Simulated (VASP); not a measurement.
Input of a VASP 6.6.1 run:

Contents of INCAR:

```
SYSTEM = MnAl2
PREC     = Accurate       ! precision mode
ENCUT    = 500            ! plane-wave cutoff, eV
EDIFF    = 1E-7           ! SCF threshold, eV
ISMEAR   = 0              ! smearing method
SIGMA    = 0.0215         ! smearing width, eV
LREAL    = .False.        ! projectors in reciprocal space
LASPH    = .True.         ! aspherical terms in the spheres
NELM     = 120            ! most SCF steps
ALGO     = Normal         ! electronic algorithm
ISIF     = 3              ! what is computed and relaxed
LWAVE    = .False.        ! write WAVECAR
LCHARG   = .False.        ! write CHGCAR
GGA      = PE             ! functional
IBRION   = 2              ! ionic algorithm
NSW      = 60             ! ionic steps
EDIFFG   = -0.01          ! ionic threshold
GGA_COMPAT= .False.      
NELMIN   = 4
```

The input KPOINTS:

```
regular mesh
0
Gamma
  5 5 5
  0 0 0
```

The input POSCAR:

```
MnAl2
1.0
    0.0000000000      2.9269140000      2.9269140000
    2.9269140000      0.0000000000      2.9269140000
    2.9269140000      2.9269140000      0.0000000000
Mn Al
1 2
Direct
    0.0000000000      0.0000000000      0.0000000000
    0.2500000000      0.2500000000      0.2500000000
    0.7500000000      0.7500000000      0.7500000000
```

Potentials or basis: VASP PAW PBE potentials, release 64 (Mn_pv, Al).

Command:

```sh
$ cat potpaw_PBE.64/Mn_pv/POTCAR potpaw_PBE.64/Al/POTCAR > POTCAR
$ mpirun -np 1 vasp_std > vasp.out
```

Question: Predict the space group after relaxing (to 0.1 Å).

Answer: Fm-3m (No. 225).

Question: What does it give for the relaxed cell?

Answer: a = 4.077 Å, b = 4.077 Å, c = 4.077 Å, α = 60.00°, β = 60.00°, γ = 60.00°.

Final structure:
```
Mn Al
1.0
     0.00000    2.88254    2.88254
     2.88254    0.00000    2.88254
     2.88254    2.88254    0.00000
Mn Al
1 2
Direct
  0.00000 0.00000 0.00000
  0.25000 0.25000 0.25000
  0.75000 0.75000 0.75000
```

Caveat: the k points lie up to 0.38 Å⁻¹ apart in the final cell, too coarse for converged energies and pressures of a metal; the run has no spin polarisation. Spin polarisation is off, so any magnetic state and its effect on volume and gap are missing.

Timing: the PBE cell relaxation behind this (3 atoms in its input) took 43 s (wall time) on one MPI rank of Intel Xeon 8259CL. The host was shared, so the time is rough.
